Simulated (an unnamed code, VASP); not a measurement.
# Two plane-wave programs on HCF3

```xyz
5
Lattice="6.2015 0.0000 0.0000 0.0000 6.2015 0.0000 0.0000 0.0000 27.5132" Properties=species:S:1:pos:R:3 pbc="T T T"
F     5.9881    2.6470   17.7716
F     6.4914    4.3369   19.0710
F     5.0267    4.5916   17.4597
C     6.1883    3.9851   17.8087
H     6.9912    4.2727   17.1141
```

Alike in both runs: task single point; functional PBE; dispersion D3(BJ); k mesh 3 × 3 × 1; occupations gaussian, width 0.1 eV; no spin polarisation.

|  | VASP | unnamed code |
| --- | --- | --- |
| version | VASP 6.6.1 | unnamed code |
| potentials or method | VASP PAW PBE potentials, release 64 (F, C, H) | scalar-relativistic, plane waves, PAW |
| plane-wave cutoff (eV) | 520 | 420 |
| valence electrons in the cell | 26 | 26 |

```tsv
	VASP	unnamed code	unnamed code less VASP
gap on the k mesh at the Fermi level (eV)	8.51	8.49	-0.022
least direct gap on the mesh (eV)	8.52	8.50	-0.022
rms of the force components (eV/Å)	0.177	0.051	-0.1263
```

One of these differences is far larger than is usual between the two programs; its cause wasn't traced.

Run times:

- unnamed code: 4.6 s of wall time on 8 threads of an Intel Xeon at 2.5 GHz (Skylake/Cascade Lake), started by `dft run input.yaml --threads 8 --pin off --max-ram 20480MiB --backend cpu --events-out ev --progress --plain --runs-dir out`.

Each time is that of a single run on a host shared with other jobs, which can slow it. A time includes anything else that the run computed. The unnamed code was a development build.
